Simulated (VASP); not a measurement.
A run of VASP 6.6.1 is set up as follows.

Contents of INCAR:

```
SYSTEM = Ti
  PREC = Accurate
  ENCUT = 520
  EDIFF = 1E-7
  ISMEAR = 0
  SIGMA = 0.1
  LREAL = Auto
  LASPH = .TRUE.
  NELM = 60
  ALGO = Normal
  ISIF = 2
  LWAVE = .FALSE.
  LCHARG = .TRUE.
  LDIPOL = .TRUE.
  IDIPOL = 3
  DIPOL = 0.5 0.5 0.490
  GGA = PE
  LELF = .TRUE.
  LVHAR = .TRUE.
  LVACPOTAV = .TRUE.
  NBANDS = 103
```

File KPOINTS:

```
Automatic mesh
0
G
  6 6 1
  0 0 0
```

File POSCAR:

```
Ti
1.0
    5.8999957225      0.0000000000      0.0000000000
   -2.9499978612      5.1095461779      0.0000000000
    0.0000000000      0.0000000000     27.0290001930
Ti
15
Direct
    0.3333333333      0.1666666667      0.3699729893
    0.3333333333      0.6666666667      0.3699729893
    0.8333333333      0.1666666667      0.3699729893
    0.8333333333      0.6666666667      0.3699729893
    0.1666666667      0.3333333333      0.4566576600
    0.1666666667      0.8333333333      0.4566576600
    0.6666666667      0.3333333333      0.4566576600
    0.6666666667      0.8333333333      0.4566576600
    0.3308547898      0.1691452102      0.5449568094
    0.3308547898      0.6617095797      0.5449568094
    0.8382904203      0.1691452102      0.5449568094
    0.8333333333      0.6666666667      0.5433247304
    0.1609720886      0.8304860443      0.6220847917
    0.6695139557      0.3390279114      0.6220847917
    0.6695139557      0.8304860443      0.6220847917
```

Potentials or basis: VASP PAW PBE potentials, release 64 (Ti_sv).

Launch:

```console
$ cat potpaw_PBE.64/Ti_sv/POTCAR > POTCAR
$ mpirun -np 1 vasp_std > vasp.out
```

**Question.** What does it give for the largest force?

**Answer.** 0.885 eV/Å.

**Question.** Predict the band gap on the k mesh.

**Answer.** Zero (bands 90 and 91 overlap by 0.48 eV).

Forces on the atoms (eV/Å):
```
Ti   0.004 -0.003  0.705
Ti   0.000  0.005  0.705
Ti  -0.004 -0.003  0.705
Ti   0.000  0.000  0.720
Ti   0.000  0.000 -0.106
Ti   0.042  0.025 -0.883
Ti   0.000 -0.049 -0.883
Ti  -0.042  0.025 -0.883
Ti  -0.001  0.001 -0.007
Ti   0.000 -0.001 -0.007
Ti   0.001  0.001 -0.007
Ti   0.000  0.000  0.013
Ti  -0.007 -0.004 -0.023
Ti   0.000  0.008 -0.023
Ti   0.007 -0.004 -0.023
```

Caveat: the cell differs from its parent crystal (atoms taken out, then relaxed in part).

The PBE single point behind this (15 atoms in its input) took 42 min (wall time) on one MPI rank of Intel Xeon Platinum 8488C (Sapphire Rapids). The host was shared, so the time is rough.
